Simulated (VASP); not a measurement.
# Ti12H in VASP: a series of runs

Runs on Ti12H. Level: PBE. Tasks: single point.

All numbers are computed with VASP 6.6.1; they aren't measurements. Logs are shortened: lines on timing, memory, paths and dates and some standing lists are left out, and cuts for length are marked.

### Step 1. The cell of the first run

The cell holds a slab with vacuum, 13 atoms: a = 5.876 Å, b = 4.650 Å, c = 21.284 Å, α = 90.00°, β = 90.00°, γ = 90.00°.

### Step 2. Single point, PBE

INCAR

```
SYSTEM = Ti12H
  ALGO = Normal
  DIPOL = 0.5 0.5 0.339
  EDIFF = 1E-6
  ENCUT = 520
  GGA = PE
  IDIPOL = 3
  ISIF = 2
  ISMEAR = 0
  LASPH = .True.
  LCHARG = .False.
  LDIPOL = .True.
  LREAL = .False.
  LWAVE = .False.
  NBANDS = 84
  NELM = 100
  PREC = Accurate
  SIGMA = 0.1
```

KPOINTS

```
k-points
0
Gamma
  5 6 1
  0 0 0
```

POSCAR

```
Ti12H
1.0
    5.8763264169      0.0000000000      0.0000000000
    0.0000000000      4.6504654180      0.0000000000
    0.0000000000      0.0000000000     21.2842241737
Ti H
12 1
Direct
    0.0000000000      0.7500000000      0.1879326194
    0.5000000000      0.7500000000      0.1879326194
    0.2500000000      0.2500000000      0.2277825407
    0.7500000000      0.2500000000      0.2277825407
    0.2500000000      0.7500000000      0.3074823835
    0.7500000000      0.7500000000      0.3074823835
    0.0000000000      0.2500000000      0.3461291986
    0.5000000000      0.2500000000      0.3461291986
    0.0000000000      0.7500000000      0.4220680061
    0.5000000000      0.7500000000      0.4220680061
    0.2500000000      0.2500000000      0.4596937193
    0.7500000000      0.2500000000      0.4596937193
    0.4166666667      0.7500000000      0.5063245596
```

Potentials or basis: VASP PAW PBE potentials, release 64 (Ti_sv, H).

Started as:

```console
$ cat potpaw_PBE.64/Ti_sv/POTCAR potpaw_PBE.64/H/POTCAR > POTCAR
$ mpirun -np 1 vasp_std > vasp.out
```

OUTCAR:

```text
SYSTEM = Ti12H
   EDIFF = 1E-6
   ENCUT = 520
   GGA = PE
   ISIF = 2
   ISMEAR = 0
   LASPH = .True.
   LREAL = .False.
   NELM = 100
   PREC = Accurate

 ion  position               nearest neighbor table
   1  0.000  0.750  0.188-   3 2.88   4 2.88   3 2.88   4 2.88
   2  0.500  0.750  0.188-   3 2.88   4 2.88   3 2.88   4 2.88
   3  0.250  0.250  0.228-   1 2.88   2 2.88   1 2.88   2 2.88   5 2.88   5 2.88   8 2.92   7 2.92

   4  0.750  0.250  0.228-   1 2.88   2 2.88   1 2.88   2 2.88   6 2.88   6 2.88   8 2.92   7 2.92

   5  0.250  0.750  0.307-   9 2.85  10 2.85   7 2.87   8 2.87   7 2.87   8 2.87   3 2.88   3 2.88

   6  0.750  0.750  0.307-   9 2.85  10 2.85   7 2.87   8 2.87   7 2.87   8 2.87   4 2.88   4 2.88

   7  0.000  0.250  0.346-  11 2.83  12 2.83   9 2.83   9 2.83   5 2.87   5 2.87   6 2.87   6 2.87
                             3 2.92   4 2.92
   8  0.500  0.250  0.346-  11 2.83  12 2.83  10 2.83  10 2.83   5 2.87   5 2.87   6 2.87   6 2.87
                             3 2.92   4 2.92
   9  0.000  0.750  0.422-   7 2.83   7 2.83   5 2.85   6 2.85  12 2.86  11 2.86  11 2.86  12 2.86

  10  0.500  0.750  0.422-  13 1.86   8 2.83   8 2.83   6 2.85   5 2.85  11 2.86  12 2.86  11 2.86
                            12 2.86
  11  0.250  0.250  0.460-   7 2.83   8 2.83   9 2.86  10 2.86   9 2.86  10 2.86
  12  0.750  0.250  0.460-   7 2.83   8 2.83   9 2.86  10 2.86   9 2.86  10 2.86
  13  0.417  0.750  0.506-  10 1.86

  LATTYP: Found a simple orthorhombic cell.
 ALAT       =     4.6504654180
 B/A-ratio  =     1.2635996376
 C/A-ratio  =     4.5767944196

  Lattice vectors:

 A1 = (   0.0000000000,  -4.6504654180,   0.0000000000)
 A2 = (   5.8763264169,   0.0000000000,   0.0000000000)
 A3 = (   0.0000000000,   0.0000000000,  21.2842241737)

Analysis of symmetry for initial positions (statically):
=====================================================================
 Subroutine PRICEL returns:
 Original cell was already a primitive cell.

 Routine SETGRP: Setting up the symmetry group for a
 simple orthorhombic supercell.

 Subroutine GETGRP returns: Found  2 space group operations
 (whereof  1 operations were pure point group operations)
 out of a pool of  8 trial point group operations.

The static configuration has the point symmetry C_1 .
 The point group associated with its full space group is C_1h.

Analysis of symmetry for dynamics (positions and initial velocities):
=====================================================================
 Subroutine PRICEL returns:
 Original cell was already a primitive cell.

[... 140 lines left out ...]
  Thomas-Fermi vector in A             =   2.164425
   LORBIT       =      0    0 simple, 1 ext, 2 COOP (PROOUT), +10 PAW based schemes
   GGA     = PE    functional components
   LHFCALC =     F    Hartree Fock is set to
   AEXX    =    0.0000 exact exchange contribution
   IVDW    =     0    specifies the selected vdW correction
   LEPSILON=     F    determine dielectric tensor
   LRPA    =     F    only Hartree local field effects (RPA)
 non-spin polarized calculation
 Gauss-broadening in eV      SIGMA  =   0.10
  energy-cutoff  :      520.00
  volume of cell :      581.65
 maximum number of plane-waves:     15708
 NGX is ok and might be reduce to    48

 dipolmoment           0.000000      0.000000     -0.000113 electrons x Angstroem

 number of electron     145.0000021 magnetization

 dipolmoment           0.000000      0.000000      0.010341 electrons x Angstroem

 Free energy of the ion-electron system (eV)
  ---------------------------------------------------
  ext. energy  EPLUGINS =         0.00000000
  ---------------------------------------------------
  free energy    TOTEN  =       -90.74792912 eV

  energy without entropy =      -90.63916860  energy(sigma->0) =      -90.69354886

 E-fermi :   0.7087     XC(G=0):  -5.1095

 val. band max:        0.7037829965   @ k =   0.0000   0.5000   0.0000
 cond. band min:       0.7208095412   @ k =   0.4000   0.5000   0.0000
 fundamental gap:      0.0170265447
 Fermi energy:         0.7087212736

 k-point     1 :       0.0000    0.0000    0.0000
  band No.  band energies     occupation
      1     -56.3470      2.00000
      2     -56.3030      2.00000
      3     -56.3012      2.00000
      4     -56.2556      2.00000
      5     -56.1173      2.00000
      6     -56.0584      2.00000
[... 1033 lines left out ...]
     83       1.1610      0.00000
     84       1.1757      0.00000

------------------------ aborting loop because EDIFF is reached ----------------------------------------

 vacuum level on the upper side and lower side of the slab       (xc-potential included)        -0.130        -0.198

  FORCE on cell =-STRESS in cart. coord.  units (eV):
  Direction    XX          YY          ZZ          XY          YZ          ZX
  --------------------------------------------------------------------------------------
  -------------------------------------------------------------------------------------
  Total       -5.7152241     -6.4699110     -1.7030463      0.0000000      0.0000000     -0.2386773
  in kB      -15.7428621    -17.8216837     -4.6911237      0.0000000      0.0000000     -0.6574482
  external PRESSURE =     -12.7518898 kB  Pullay stress =       0.0000000 kB

 VOLUME and BASIS-vectors are now :
 -----------------------------------------------------------------------------
  energy-cutoff  :      520.00
  volume of cell :      581.65
      direct lattice vectors                 reciprocal lattice vectors
     5.876326417  0.000000000  0.000000000     0.170174345  0.000000000  0.000000000
     0.000000000  4.650465418  0.000000000     0.000000000  0.215032241  0.000000000
     0.000000000  0.000000000 21.284224174     0.000000000  0.000000000  0.046983155

 POSITION                                       TOTAL-FORCE (eV/Angst)
 -----------------------------------------------------------------------------------
      0.00000      3.48785      4.00000        -0.013056      0.000000      0.343010
      2.93816      3.48785      4.00000         0.001955      0.000000      0.323902
      1.46908      1.16262      4.84817         0.028136      0.000000      0.035003
      4.40724      1.16262      4.84817        -0.027825      0.000000      0.051484
      1.46908      3.48785      6.54452        -0.106804      0.000000     -0.415459
      4.40724      3.48785      6.54452         0.084607      0.000000     -0.535656
      0.00000      1.16262      7.36709         0.009411      0.000000      0.115283
      2.93816      1.16262      7.36709        -0.111703      0.000000      0.021105
      0.00000      3.48785      8.98339         0.065224      0.000000     -0.073827
      2.93816      3.48785      8.98339         0.233063      0.000000      0.171393
      1.46908      1.16262      9.78422         0.179458      0.000000      0.055452
      4.40724      1.16262      9.78422         0.042135      0.000000     -0.099024
      2.44847      3.48785     10.77673        -0.384600      0.000000      0.007335
 -----------------------------------------------------------------------------------
    total drift:                               -0.000060      0.000000      0.001008

  FREE ENERGIE OF THE ION-ELECTRON SYSTEM (eV)
  ---------------------------------------------------
  free  energy   TOTEN  =       -90.7479291153 eV

  energy  without entropy=      -90.6391685990  energy(sigma->0) =      -90.69354886

 vacuum level on the upper side and lower side of the slab         4.384         4.307
```

OSZICAR:

```text
N       E                     dE             d eps       ncg     rms          rms(c)
DAV:   1     0.186725828001E+04    0.18673E+04   -0.78388E+04  2336   0.174E+03
DAV:   2     0.171286389025E+03   -0.16960E+04   -0.16700E+04  2052   0.565E+02
DAV:   3    -0.508778922604E+02   -0.22216E+03   -0.21532E+03  3224   0.179E+02
[... 33 lines left out ...]
DAV:  37    -0.907479205552E+02   -0.46499E-05   -0.28873E-06  1760   0.106E-02    0.505E-03
DAV:  38    -0.907479234971E+02   -0.29419E-05   -0.40378E-07  1232   0.320E-03    0.481E-03
DAV:  39    -0.907479274290E+02   -0.39319E-05   -0.56310E-07  1352   0.376E-03    0.317E-03
DAV:  40    -0.907479288253E+02   -0.13963E-05   -0.34204E-07  1200   0.265E-03    0.242E-03
DAV:  41    -0.907479291153E+02   -0.29008E-06   -0.26930E-07  1176   0.212E-03
   1 F= -.90747929E+02 E0= -.90693549E+02  d E =-.108761E+00
```

stdout:

```text
POSCAR found type information on POSCAR TiH
 POSCAR found :  2 types and      13 ions
 scaLAPACK will be used
 LDA part: xc-table for (Slater+PW92), standard interpolation
 POSCAR, INCAR and KPOINTS ok, starting setup
 FFT: planning ... GRIDC
 FFT: planning ... GRID_SOFT
 FFT: planning ... GRID
 WAVECAR not read
 entering main loop
```

Run time: 66 min. Hardware: 1 thread of Intel Xeon 8259CL, shared host; peak memory 0.78 GiB.

Results:

```yaml
Free_energy: -90.7479 eV
Largest_force: 0.542 eV/Å
Band_gap_on_the_k_mesh: zero (an odd number of electrons rules out a gap without spin polarisation)
```

Forces in eV/Å, atoms in the order of the input:
```
Ti  -0.013  0.000  0.343
Ti   0.002  0.000  0.324
Ti   0.028  0.000  0.035
Ti  -0.028  0.000  0.051
Ti  -0.107  0.000 -0.415
Ti   0.085  0.000 -0.536
Ti   0.009  0.000  0.115
Ti  -0.112  0.000  0.021
Ti   0.065  0.000 -0.074
Ti   0.233  0.000  0.171
Ti   0.179  0.000  0.055
Ti   0.042  0.000 -0.099
H   -0.385  0.000  0.007
```

### Step 3. Single point, PBE

INCAR

```
SYSTEM = Ti12H
PREC = Accurate ; ENCUT = 450
EDIFF = 1E-6 ; ISMEAR = 0
SIGMA = 0.1 ; LREAL = .FALSE.
LASPH = .TRUE. ; NELM = 300
ALGO = Normal ; ISIF = 2
LWAVE = .FALSE. ; LCHARG = .FALSE.
LDIPOL = .TRUE. ; IDIPOL = 3
DIPOL = 0.5 0.5 0.339 ; GGA = PE
NBANDS = 84 ; GGA_COMPAT = .FALSE.
NELMDL = -8 ; AMIX = 0.1
BMIX = 1E-4 ; AMIX_MAG = 0.4
BMIX_MAG = 1E-4 ; KPAR = 4
```

KPOINTS

```
regular mesh
0
G
  5 6 1
  0 0 0
```

POSCAR: that of step 2 with these lines changed.

```diff
@@ -20,2 +20,2 @@
     0.7500000000      0.2500000000      0.4596937193
-    0.4166666667      0.7500000000      0.5063245596
+    0.5000000000      0.4166666667      0.5038972006
```

Potentials or basis: VASP PAW PBE potentials, release 64 (Ti_sv, H).

Started as:

```console
$ cat potpaw_PBE.64/Ti_sv/POTCAR potpaw_PBE.64/H/POTCAR > POTCAR
$ mpirun -np 4 vasp_std > vasp.out
```

It took 14 min on 4 MPI ranks of AMD EPYC 7R43 (Zen 3), shared host; peak memory 0.64 GiB.

It converged, with:

```yaml
Free_energy: -91.4053 eV
Largest_force: 0.603 eV/Å
Band_gap_on_the_k_mesh: zero (an odd number of electrons rules out a gap without spin polarisation)
```

Forces in eV/Å, atoms in the order of the input:
```
Ti   0.000 -0.007  0.310
Ti   0.000  0.017  0.310
Ti   0.012  0.002  0.074
Ti  -0.012  0.002  0.074
Ti  -0.016  0.040 -0.416
Ti   0.016  0.040 -0.416
Ti   0.000 -0.124  0.006
Ti   0.000 -0.001 -0.161
Ti   0.000 -0.106 -0.218
Ti   0.000 -0.354  0.488
Ti   0.295  0.076 -0.025
Ti  -0.295  0.076 -0.025
H    0.000  0.338 -0.001
```

Levels at points of the mesh, in eV from the Fermi level:
```
           k point  band 70  band 71  band 72  band 73  band 74  band 75
(0.00, 0.00, 0.00)    -0.54    -0.19     0.08     0.21     0.33     0.34
(0.00, 0.50, 0.00)    -0.39    -0.13     0.01     0.16     0.23     0.25
```
